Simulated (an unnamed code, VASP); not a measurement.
One calculation of WS2, two programs

File POSCAR:

```
WS2
1.0
    3.1810954022      0.0000000000      0.0000000000
   -1.5905477011      2.7549094302      0.0000000000
    0.0000000000      0.0000000000     33.9014800071
W S
2 4
Direct
    0.3333333333      0.6666666667      0.0000000000
    0.3333333333      0.6666666667      0.5000000000
    0.7367906291      0.3846676366      0.4540112451
    0.6666666667      0.3333333333      0.9540112451
    0.6666666667      0.3333333333      0.0459887549
    0.5965427043      0.2819990300      0.5459887549
```

INCAR.step1

```
PREC     = Accurate       # precision mode
ENCUT    = 520            # plane-wave cutoff, eV
ISMEAR   = 0              # smearing method
SIGMA    = 0.05           # smearing width, eV
LREAL    = F              # projectors in reciprocal space
LASPH    = T              # aspherical terms in the spheres
NELM     = 60             # most SCF steps
NBANDS   = 35             # bands
GGA      = PE             # functional
ALGO     = Normal         # electronic algorithm
EDIFF    = 1E-4           # SCF threshold, eV
LWAVE    = T              # write WAVECAR
LCHARG   = F              # write CHGCAR
```

The input INCAR.step2:

```
PREC     = Accurate       # precision mode
ENCUT    = 520            # plane-wave cutoff, eV
EDIFF    = 1E-6           # SCF threshold, eV
ISMEAR   = 0              # smearing method
SIGMA    = 0.05           # smearing width, eV
LREAL    = F              # projectors in reciprocal space
LASPH    = T              # aspherical terms in the spheres
NELM     = 60             # most SCF steps
ALGO     = Normal         # electronic algorithm
ISIF     = 2              # what is computed and relaxed
LWAVE    = F              # write WAVECAR
LCHARG   = F              # write CHGCAR
METAGGA  = R2SCAN         # meta-GGA
LMIXTAU  = T            
NBANDS   = 35             # bands
ISTART   = 1
```

KPOINTS

```
Automatic mesh
0
Gamma
  12 12 1
```

Input for the unnamed code:

```yaml
crystal:
  lattice:
    - [3.1810954022, 0.0, 0.0]
    - [-1.5905477011, 2.7549094302, 0.0]
    - [0.0, 0.0, 33.9014800071]
  atoms:
    - { symbol: W, position: [0.3333333333, 0.6666666667, 0.0] }
    - { symbol: W, position: [0.3333333333, 0.6666666667, 0.5] }
    - { symbol: S, position: [0.7367906291, 0.3846676366, 0.4540112451] }
    - { symbol: S, position: [0.6666666667, 0.3333333333, 0.9540112451] }
    - { symbol: S, position: [0.6666666667, 0.3333333333, 0.0459887549] }
    - { symbol: S, position: [0.5965427043, 0.28199903, 0.5459887549] }
basis:
  ecutwfc: 500
kpoints:
  mp_grid: { grid: [12, 12, 1] }
hamiltonian:
  xc: r2scan
scf:
  occupations: { method: gaussian, width: 0.05 }
output:
  forces: true
  stress: true
  eigenvalues: true
```

Change from the starting cell: mode 7 (295.3 1/cm) frozen in, largest displacement -0.200 Å.

Alike in both runs: task single point; functional r2SCAN; k mesh 12 × 12 × 1; occupations gaussian, width 0.05 eV; no spin polarisation.

|  | VASP | unnamed code |
| --- | --- | --- |
| version | VASP 6.6.1 | unnamed code |
| potentials or method | VASP PAW PBE potentials, release 64 (W_sv, S) | scalar-relativistic, plane waves, PAW |
| plane-wave cutoff (eV) | 520 | 500 |
| valence electrons in the cell | 52 | 52 |

|  | VASP | unnamed code | unnamed code less VASP |
| --- | --- | --- | --- |
| gap on the k mesh at the Fermi level (eV) | 1.80 | 1.79 | -0.015 |
| least direct gap on the mesh (eV) | 1.83 | 1.83 | -0.005 |
| rms of the force components (eV/Å) | 0.729 | 0.728 | -0.0018 |

VASP's potentials were made for PBE, not for r2SCAN. Atom by atom the forces differ by 0.010 eV/Å (rms over components).

Spin-orbit coupling is off throughout.

How long it took:

|  | unnamed code | VASP |
| --- | --- | --- |
| wall time | 33 s | not given |
| run on | 2 threads | 1 core |
| processor | Intel Xeon 6975P-C (Granite Rapids) | virtual AMD Turin |
| launch command | `dft run input.yaml --threads 2 --pin off --max-ram 5120MiB --backend cpu --events-out ev --progress --plain --runs-dir out` | `mpirun -np 1 vasp_std > vasp.out` |

Each time is that of a single run on a host shared with other jobs, which can slow it. A run may also have computed things that aren't shown. The unnamed code was a development build.
